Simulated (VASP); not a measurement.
# Hf3TlS4 (I4/mmm) in VASP: single point with PBE

Aim: the single point of Hf3TlS4 with PBE.

All numbers are computed with VASP 6.6.1; they aren't measurements. Logs are shortened: lines on timing, memory, paths and dates and some standing lists are left out, and cuts for length are marked.

## 1. The cell of the first run

Symmetry: I4/mmm, No. 139, tetragonal system. Conventional cell: a = 6.991 Å, b = 6.991 Å, c = 6.887 Å, α = 90.00°, β = 90.00°, γ = 90.00°. Hf (site symmetry -4m2) has 4 S at 2.47 Å within 3.3 Å. Within 4.0 Å of Hf (site symmetry 4/mmm) lie 8 S at 3.01 Å and 2 Tl at 3.44 Å and 8 Hf at 3.90 Å. Tl (site symmetry 4/mmm) has 8 S at 3.01 Å and 10 Hf at 3.44 to 3.90 Å within 4.0 Å. Within 3.3 Å of S (site symmetry 2/m) lie 4 Hf at 2.47 to 3.01 Å and 2 Tl at 3.01 Å.

The cell was generated, and may not be a known phase.

## 2. Single point, PBE

Contents of INCAR:

```
  PREC = Accurate
  ENCUT = 500
  EDIFF = 1E-6
  ISMEAR = 0
  SIGMA = 0.2
  LREAL = F
  LASPH = T
  NELM = 120
  ALGO = Normal
  ISIF = 2
  LWAVE = F
  LCHARG = F
  GGA = PE
  NBANDS = 44
  GGA_COMPAT = F
```

Contents of KPOINTS:

```
regular mesh
0
Gamma
  3 3 3
```

Contents of POSCAR:

```
Hf3TlS4
1.0
   -3.4956305702      3.4956305702      3.4437090962
    3.4956305702     -3.4956305702      3.4437090962
    3.4956305702      3.4956305702     -3.4437090962
Hf Tl S
3 1 4
Direct
    0.7500000000      0.2500000000      0.5000000000
    0.2500000000      0.7500000000      0.5000000000
    0.0000000000      0.0000000000      0.0000000000
    0.5000000000      0.5000000000      0.0000000000
    0.5000000000      0.5000000000      0.5000000000
    0.0000000000      0.0000000000      0.5000000000
    0.5000000000      0.0000000000      0.0000000000
    0.0000000000      0.5000000000      0.0000000000
```

Potentials or basis: VASP PAW PBE potentials, release 64 (Hf_pv, Tl_d, S).

The run is started by

```console
$ cat potpaw_PBE.64/Hf_pv/POTCAR potpaw_PBE.64/Tl_d/POTCAR potpaw_PBE.64/S/POTCAR > POTCAR
$ mpirun -np 1 vasp_std > vasp.out
```

OUTCAR:

```text
PREC = Accurate
   ENCUT = 500
   EDIFF = 1E-6
   ISMEAR = 0
   LREAL = F
   LASPH = T
   NELM = 120
   ISIF = 2
   GGA = PE

 ion  position               nearest neighbor table
   1  0.750  0.250  0.500-   5 2.47   6 2.47   8 2.47   7 2.47   2 3.44   2 3.44   4 3.90   4 3.90
                             4 3.90   4 3.90
   2  0.250  0.750  0.500-   5 2.47   6 2.47   7 2.47   8 2.47   1 3.44   1 3.44   4 3.90   4 3.90
                             4 3.90   4 3.90
   3  0.000  0.000  0.000-   5 3.01   6 3.01   7 3.01   8 3.01   6 3.01   8 3.01   7 3.01   5 3.01
                             4 3.44   4 3.44
   4  0.500  0.500  0.000-   5 3.01   6 3.01   7 3.01   8 3.01   5 3.01   7 3.01   8 3.01   6 3.01
                             3 3.44   3 3.44   1 3.90   1 3.90   2 3.90   2 3.90   1 3.90   1 3.90
   5  0.500  0.500  0.500-   1 2.47   2 2.47   3 3.01   4 3.01   4 3.01   3 3.01
   6  0.000  0.000  0.500-   1 2.47   2 2.47   3 3.01   4 3.01   3 3.01   4 3.01
   7  0.500  0.000  0.000-   1 2.47   2 2.47   4 3.01   3 3.01   4 3.01   3 3.01
   8  0.000  0.500  0.000-   2 2.47   1 2.47   4 3.01   3 3.01   3 3.01   4 3.01

  LATTYP: Found a body centered tetragonal cell.
 ALAT       =     6.9912611404
 C/A-ratio  =     0.9851467502

  Lattice vectors:

 A1 = (  -3.4956305702,   3.4956305702,   3.4437090962)
 A2 = (   3.4956305702,  -3.4956305702,   3.4437090962)
 A3 = (   3.4956305702,   3.4956305702,  -3.4437090962)

Analysis of symmetry for initial positions (statically):
=====================================================================
 Subroutine PRICEL returns:
 Original cell was already a primitive cell.

 Routine SETGRP: Setting up the symmetry group for a
 body centered tetragonal supercell.

 Subroutine GETGRP returns: Found 16 space group operations
 (whereof 16 operations were pure point group operations)
 out of a pool of 16 trial point group operations.

The static configuration has the point symmetry D_4h.

Analysis of symmetry for dynamics (positions and initial velocities):
=====================================================================
 Subroutine PRICEL returns:
 Original cell was already a primitive cell.

 Routine SETGRP: Setting up the symmetry group for a
 body centered tetragonal supercell.

 Subroutine GETGRP returns: Found 16 space group operations
 (whereof 16 operations were pure point group operations)
 out of a pool of 16 trial point group operations.

The dynamic configuration has the point symmetry D_4h.

 Subroutine INISYM returns: Found 16 space group operations
 (whereof 16 operations are pure point group operations),
 and found     1 'primitive' translations

----------------------------------------------------------------------------------------

                                     Primitive cell

  volume of cell :     168.3207

  direct lattice vectors                    reciprocal lattice vectors
    -3.495630570  3.495630570  3.443709096     0.000000000  0.143035710  0.145192287
     3.495630570 -3.495630570  3.443709096     0.143035710  0.000000000  0.145192287
     3.495630570  3.495630570 -3.443709096     0.143035710  0.143035710  0.000000000

  length of vectors
     6.024782030  6.024782030  6.024782030     0.203813676  0.203813676  0.202283041

  position of ions in fractional coordinates (direct lattice)
     0.750000000  0.250000000  0.500000000
     0.250000000  0.750000000  0.500000000
     0.000000000  0.000000000  0.000000000
     0.500000000  0.500000000  0.000000000
     0.500000000  0.500000000  0.500000000
     1.000000000  1.000000000  0.500000000
     0.500000000  0.000000000  0.000000000
     0.000000000  0.500000000  0.000000000

  ion indices of the primitive-cell ions
   primitive index   ion index
                 1           1
                 2           2
                 3           3
                 4           4
                 5           5
                 6           6
                 7           7
                 8           8

----------------------------------------------------------------------------------------

 KPOINTS: regular mesh

Automatic generation of k-mesh.
 Grid dimensions read from file:
 generate k-points for:    3    3    3

 Generating k-lattice:

  Cartesian coordinates                     Fractional coordinates (reciprocal lattice)
     0.000000000  0.047678570  0.048397429     0.333333333 -0.000000000  0.000000000
     0.047678570  0.000000000  0.048397429    -0.000000000  0.333333333  0.000000000
     0.047678570  0.047678570  0.000000000     0.000000000  0.000000000  0.333333333

  Length of vectors
     0.067937892  0.067937892  0.067427680

  Shift w.r.t. Gamma in fractional coordinates (k-lattice)
     0.000000000  0.000000000  0.000000000

 Subroutine IBZKPT returns following result:
 ===========================================

 Found      6 irreducible k-points:

 Following reciprocal coordinates:
            Coordinates               Weight
  0.000000  0.000000  0.000000      1.000000
  0.333333 -0.000000  0.000000      8.000000
  0.333333  0.333333  0.000000      8.000000
 -0.333333  0.333333  0.000000      4.000000
 -0.333333  0.333333  0.333333      4.000000
 -0.333333 -0.333333  0.333333      2.000000
   k-points           NKPTS =      6   k-points in BZ     NKDIM =      6   number of bands    NBANDS=     44
   number of dos      NEDOS =    301   number of ions     NIONS =      8
   total plane-waves  NPLWV = 110592
   dimension x,y,z NGX =    48 NGY =   48 NGZ =   48
   dimension x,y,z NGXF=    96 NGYF=   96 NGZF=   96
   ions per type =               3   1   4
   NGX,Y,Z   is equivalent  to a cutoff of  13.24, 13.24, 13.24 a.u.
   NGXF,Y,Z  is equivalent  to a cutoff of  26.49, 26.49, 26.49 a.u.
 SYSTEM =  unknown system
   PREC   = accura    normal or accurate (medium, high low for compatibility)
   ISTART =      0    job   : 0-new  1-cont  2-samecut
   ICHARG =      2    charge: 1-file 2-atom 10-const
   ISPIN  =      1    spin polarized calculation?
   LNONCOLLINEAR =      F non collinear calculations
   LSORBIT =      F    spin-orbit coupling
   LASPH  =      T    aspherical Exc in radial PAW
   ENCUT  =  500.0 eV  36.75 Ry    6.06 a.u.  10.98 10.98 10.98*2*pi/ulx,y,z
   NELM   =    120;   NELMIN=  2; NELMDL= -5     # of ELM steps
   EDIFF  = 0.1E-05   stopping-criterion for ELM
   LREAL  =      F    real-space projection
   EDIFFG = 0.1E-04   stopping-criterion for IOM
   NSW    =      0    number of steps for IOM
   IBRION =     -1    ionic relax: 0-MD 1-quasi-New 2-CG
   NFREE  =      0    steps in history (QN), initial steepest desc. (CG)
   ISIF   =      2    stress and relaxation
   ISYM   =      2    0-nonsym 1-usesym 2-fastsym
   POTIM  = 0.5000    time-step for ionic-motion
   TEBEG  =    0.0;   TEEND  =   0.0 temperature during run
   PSTRESS=    0.0 pullay stress
   NELECT =      67.0000    total number of electrons
   NUPDOWN=      -1.0000    fix difference up-down
   EMIN   =  10.00;   EMAX   =-10.00  energy-range for DOS
   EFERMI =   0.00;   METHOD = LEGACY
   ISMEAR =     0;   SIGMA  =   0.20  broadening in eV -4-tet -1-fermi 0-gaus
   EFERMI_NEDOS =   21; number of points for ismear=-14 and -15
   IALGO  =     38    algorithm
   IMIX   =      4    mixing-type and parameters
     AMIX     =   0.40;   BMIX     =  1.00
     AMIX_MAG =   1.60;   BMIX_MAG =  1.00
  volume/ion in A,a.u.               =      21.04       141.99
  Fermi-wavevector in a.u.,A,eV,Ry     =   1.204261  2.275723 19.731773  1.450244
  Thomas-Fermi vector in A             =   2.339991
   LORBIT       =      0    0 simple, 1 ext, 2 COOP (PROOUT), +10 PAW based schemes
   GGA     = PE    functional components
   LHFCALC =     F    Hartree Fock is set to
   AEXX    =    0.0000 exact exchange contribution
   IVDW    =     0    specifies the selected vdW correction
   LEPSILON=     F    determine dielectric tensor
   LRPA    =     F    only Hartree local field effects (RPA)
 non-spin polarized calculation
 Gauss-broadening in eV      SIGMA  =   0.20
  energy-cutoff  :      500.00
  volume of cell :      168.32
 maximum number of plane-waves:      4300
 NGX is ok and might be reduce to    48

 number of electron      67.0000001 magnetization

 Free energy of the ion-electron system (eV)
  ---------------------------------------------------
  ext. energy  EPLUGINS =         0.00000000
  ---------------------------------------------------
  free energy    TOTEN  =       -53.79093805 eV

  energy without entropy =      -53.72208524  energy(sigma->0) =      -53.75651165

 E-fermi :   6.1133     XC(G=0): -10.6124

 val. band max:        6.0939447142   @ k =  -0.3333   0.3333   0.3333
 cond. band min:       6.3178629058   @ k =   0.3333   0.3333   0.0000
 fundamental gap:      0.2239181916
 Fermi energy:         6.1133270339

 k-point     1 :       0.0000    0.0000    0.0000
  band No.  band energies     occupation
      1     -26.9131      2.00000
      2     -26.7074      2.00000
      3     -26.7074      2.00000
      4     -25.1906      2.00000
      5     -25.1906      2.00000
      6     -25.1883      2.00000
[... 36 lines left out ...]
     43       8.6173      0.00000
     44       9.1345      0.00000

 k-point     2 :       0.3333   -0.0000    0.0000
  band No.  band energies     occupation
      1     -26.9136      2.00000
      2     -26.7077      2.00000
      3     -26.7074      2.00000
      4     -25.1905      2.00000
      5     -25.1902      2.00000
      6     -25.1890      2.00000
[... 36 lines left out ...]
     43       8.7332      0.00000
     44       8.7686      0.00000

 k-point     3 :       0.3333    0.3333    0.0000
  band No.  band energies     occupation
      1     -26.9138      2.00000
      2     -26.7077      2.00000
      3     -26.7075      2.00000
      4     -25.2016      2.00000
      5     -25.1901      2.00000
      6     -25.1892      2.00000
[... 36 lines left out ...]
     43       8.8453      0.00000
     44       9.2587      0.00000

 k-point     4 :      -0.3333    0.3333    0.0000
  band No.  band energies     occupation
      1     -26.9135      2.00000
      2     -26.7076      2.00000
      3     -26.7072      2.00000
      4     -25.2025      2.00000
      5     -25.1907      2.00000
      6     -25.1883      2.00000
[... 36 lines left out ...]
     43       8.8015      0.00000
     44       8.8710      0.00000

 k-point     5 :      -0.3333    0.3333    0.3333
  band No.  band energies     occupation
      1     -26.9136      2.00000
      2     -26.7081      2.00000
      3     -26.7078      2.00000
      4     -25.2020      2.00000
      5     -25.2014      2.00000
      6     -25.1778      2.00000
[... 36 lines left out ...]
     43       9.7686      0.00000
     44       9.7989      0.00000

 k-point     6 :      -0.3333   -0.3333    0.3333
  band No.  band energies     occupation
      1     -26.9137      2.00000
      2     -26.7081      2.00000
      3     -26.7081      2.00000
      4     -25.2008      2.00000
      5     -25.2008      2.00000
      6     -25.1784      2.00000
[... 36 lines left out ...]
     43       9.2970      0.00000
     44       9.7066      0.00000

------------------------ aborting loop because EDIFF is reached ----------------------------------------

  FORCE on cell =-STRESS in cart. coord.  units (eV):
  Direction    XX          YY          ZZ          XY          YZ          ZX
  --------------------------------------------------------------------------------------
  -------------------------------------------------------------------------------------
  Total       -0.4640806     -0.4640806     -0.3235532      0.0000000     -0.0000000      0.0000000
  in kB       -4.4173974     -4.4173974     -3.0797737      0.0000000     -0.0000000      0.0000000
  external PRESSURE =      -3.9715229 kB  Pullay stress =       0.0000000 kB

 VOLUME and BASIS-vectors are now :
 -----------------------------------------------------------------------------
  energy-cutoff  :      500.00
  volume of cell :      168.32
      direct lattice vectors                 reciprocal lattice vectors
    -3.495630570  3.495630570  3.443709096     0.000000000  0.143035710  0.145192287
     3.495630570 -3.495630570  3.443709096     0.143035710  0.000000000  0.145192287
     3.495630570  3.495630570 -3.443709096     0.143035710  0.143035710  0.000000000

 POSITION                                       TOTAL-FORCE (eV/Angst)
 -----------------------------------------------------------------------------------
     -0.00000      3.49563      1.72185        -0.000000      0.000000      0.000000
      3.49563     -0.00000      1.72185        -0.000000      0.000000     -0.000000
      0.00000      0.00000      0.00000         0.000000     -0.000000      0.000000
      0.00000      0.00000      3.44371         0.000000     -0.000000      0.000000
      1.74782      1.74782      1.72185         0.000000     -0.000000      0.000000
      1.74782      1.74782     -1.72185         0.000000     -0.000000      0.000000
     -1.74782      1.74782      1.72185         0.000000     -0.000000      0.000000
      1.74782     -1.74782      1.72185         0.000000     -0.000000      0.000000
 -----------------------------------------------------------------------------------
    total drift:                                0.000000     -0.000000     -0.000000

  FREE ENERGIE OF THE ION-ELECTRON SYSTEM (eV)
  ---------------------------------------------------
  free  energy   TOTEN  =       -53.7909380538 eV

  energy  without entropy=      -53.7220852384  energy(sigma->0) =      -53.75651165
```

Wall time 1.9 min (1 thread of Intel Xeon 8481C, shared host); peak memory 0.33 GiB.

What came out:

```
Free energy            : -53.7909 eV
Pressure               : -0.4 GPa
Band gap on the k mesh : zero (an odd number of electrons rules out a gap without spin polarisation)
```

Caveat: the k points lie up to 0.43 Å⁻¹ apart, too coarse for converged energies and pressures of a metal; spin-orbit coupling is left out, which moves the levels of the heavy elements; an odd number of electrons without spin polarisation forces a metal; a magnetic or distorted state may lie lower.

The gap in the log of VASP goes by the Fermi energy; the results here count the filled bands.